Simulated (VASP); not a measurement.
Write the native input for VASP 6.6.1 that does the following.

* Task: single point
* Functional: PBE
* Potentials or basis: VASP PAW PBE potentials, release 64 (Al, Co)
* Cutoff: 600 eV
* k mesh: 6 × 6 × 6
* Occupations: gaussian, width 0.1 eV
* Spin: collinear spin, ferromagnetic start
* Starting moments: [0.0, 3.0] μB
* Dipole correction: no
* Further INCAR settings: ALGO = Normal; EDIFF = 1e-06; NBANDS = 17

The structure of AlCo lies in POSCAR:

```
AlCo
1.0
    2.8715044766      0.0000000000      0.0000000000
    0.0000000000      2.8715044766      0.0000000000
    0.0000000000      0.0000000000      2.8715044766
Al Co
1 1
Direct
    0.0000000000      0.0000000000      0.0000000000
    0.5000000000      0.5000000000      0.5000000000
```

This cell differs from its parent crystal: Ir replaced by Co, lengths x 0.966, strained.

The input as run:

INCAR

```
SYSTEM = AlCo
  PREC = Accurate
  ENCUT = 600
  EDIFF = 1E-6
  ISMEAR = 0
  SIGMA = 0.1
  LREAL = .False.
  LASPH = .True.
  NELM = 200
  ALGO = Normal
  ISIF = 2
  LWAVE = .False.
  LCHARG = .True.
  ISPIN = 2
  MAGMOM = 0 3
  LORBIT = 11
  LMAXMIX = 4
  GGA = PE
  LELF = .True.
  LVHAR = .True.
  NBANDS = 17
  GGA_COMPAT = .False.
```

KPOINTS

```
regular mesh
0
Gamma
  6 6 6
  0 0 0
```

Potentials or basis: VASP PAW PBE potentials, release 64 (Al, Co).

Launch:

```bash
$ cat potpaw_PBE.64/Al/POTCAR potpaw_PBE.64/Co/POTCAR > POTCAR
$ mpirun -np 1 vasp_std > vasp.out
```

It gave:

```json
{"Pressure": "-2.9 GPa", "Net moment": "0.25 μB per cell", "Site moments": "Al -0.01; Co +0.29 μB", "Valence electrons inside the program's atomic spheres": "Al 0.81; Co 8.41"}
```

Caveat: the k points lie up to 0.36 Å⁻¹ apart; the cell differs from its parent crystal (Ir replaced by Co, lengths x 0.966, strained).

Wall time 35 s on 1 thread of AMD EPYC 7R13 (shared host), peak memory 0.13 GiB.
